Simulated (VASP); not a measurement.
Set up this calculation in VASP 6.6.1, as the native input.

```
Task                   : relaxation of the atoms
Functional             : PBE
Potentials or basis    : VASP PAW PBE potentials, release 64 (Se, In_d)
Cutoff                 : 520 eV
k mesh                 : 9 × 9 × 1
Occupations            : gaussian, width 0.05 eV
Spin                   : no spin polarisation
Dipole correction      : yes
Further INCAR settings : ALGO = Normal; EDIFF = 1e-07; IBRION = 2; EDIFFG = -0.02; NSW = 80
```

The structure of InSe lies in POSCAR:

```
InSe
1.0
    4.0873395114      0.0000000000      0.0000000000
   -2.0436697557      3.5397398508      0.0000000000
    0.0000000000      0.0000000000     29.6859927383
Se In
4 4
Direct
    0.0000000000      0.0000000000      0.2526444059
    0.0000000000      0.0000000000      0.4336024520
    0.6666666667      0.3333333333      0.5663975480
    0.6666666667      0.3333333333      0.7473555941
    0.6666666667      0.3333333333      0.2955318374
    0.6666666667      0.3333333333      0.3907189941
    0.3333333333      0.6666666667      0.6092849795
    0.3333333333      0.6666666667      0.7044721362
```

The input as run:

INCAR

```
SYSTEM = InSe
PREC = Accurate
ENCUT = 520
EDIFF = 1E-7
ISMEAR = 0
SIGMA = 0.05
LREAL = .False.
LASPH = .True.
NELM = 60
ALGO = Normal
ISIF = 2
LWAVE = .False.
LCHARG = .False.
LDIPOL = .True.
IDIPOL = 3
DIPOL = 0.5 0.5 0.500
GGA = PE
IBRION = 2
NSW = 80
EDIFFG = -0.02
KPAR = 2
```

KPOINTS

```
regular mesh
0
Gamma
  9 9 1
  0 0 0
```

Potentials or basis: VASP PAW PBE potentials, release 64 (Se, In_d).

Run with:

```sh
$ cat potpaw_PBE.64/Se/POTCAR potpaw_PBE.64/In_d/POTCAR > POTCAR
$ mpirun -np 2 vasp_std > vasp.out
```

Results of the run:

The largest force after relaxing is 0.016 eV/Å and the band gap on the k mesh is 1.10 eV (least direct gap 1.14 eV).

Caveat: the relaxation stopped at its first step, so nothing moved; spin-orbit coupling is left out, which moves the levels of the heavy elements.

Wall time 3.6 min on 2 MPI ranks on Intel(R) Xeon(R) Platinum 8488C (Sapphire Rapids), with other jobs on the host, peak memory 0.53 GiB a rank.
